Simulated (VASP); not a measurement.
A run of VASP 6.6.1 is set up as follows.

Contents of INCAR:

```
SYSTEM = Li3ZrN
PREC     = Accurate       ! precision mode
ENCUT    = 600            ! plane-wave cutoff, eV
EDIFF    = 1E-7           ! SCF threshold, eV
ISMEAR   = 0              ! smearing method
SIGMA    = 0.1            ! smearing width, eV
LREAL    = .FALSE.        ! projectors in reciprocal space
LASPH    = .TRUE.         ! aspherical terms in the spheres
NELM     = 60             ! most SCF steps
ALGO     = Normal         ! electronic algorithm
ISIF     = 3              ! what is computed and relaxed
LWAVE    = .FALSE.        ! write WAVECAR
LCHARG   = .FALSE.        ! write CHGCAR
GGA      = PE             ! functional
IBRION   = 2              ! ionic algorithm
NSW      = 90             ! ionic steps
EDIFFG   = -0.04          ! ionic threshold
```

Contents of KPOINTS:

```
regular mesh
0
G
  6 6 4
  0 0 0
```

Contents of POSCAR:

```
Li3ZrN
1.0
    4.1603571900      0.0000000000      0.0000000000
   -2.0801786000      3.6029750200      0.0000000000
    0.0000000000      0.0000000000      4.6485874500
Li Zr N
3 1 1
Direct
    0.5000000000      0.0000000000      0.5000000000
    0.0000000000      0.5000000000      0.5000000000
    0.5000000000      0.5000000000      0.5000000000
    0.0000000000      0.0000000000      0.0000000000
    0.0000000000      0.0000000000      0.5000000000
```

Potentials or basis: VASP PAW PBE potentials, release 64 (Li_sv, Zr_sv, N).

Launch:

```console
$ cat potpaw_PBE.64/Li_sv/POTCAR potpaw_PBE.64/Zr_sv/POTCAR potpaw_PBE.64/N/POTCAR > POTCAR
$ mpirun -np 1 vasp_std > vasp.out
```

Q: What does it give for the relaxed cell?

A: a = 4.392 Å, b = 4.392 Å, c = 4.261 Å, α = 90.00°, β = 90.00°, γ = 120.00°.

Q: Predict the space group after relaxing (to 0.1 Å).

A: P6/mmm (No. 191).

Q: Estimate the relaxed volume.

A: 14.23 Å³/atom.

Stress tensor (GPa, compression positive):
```
 0.45  0.00  0.00
 0.00  0.45  0.00
 0.00  0.00 -0.03
```

Caveat: the cutoff is under 1.25 times the usual one of these potentials, so pressure, stress and relaxed cells hold a basis-set (Pulay) error.

A run of the PBE cell relaxation behind this (5 atoms in its input) took 65 s on one MPI rank of Intel Xeon 6975P-C (Granite Rapids). The host was shared, so the time is rough.
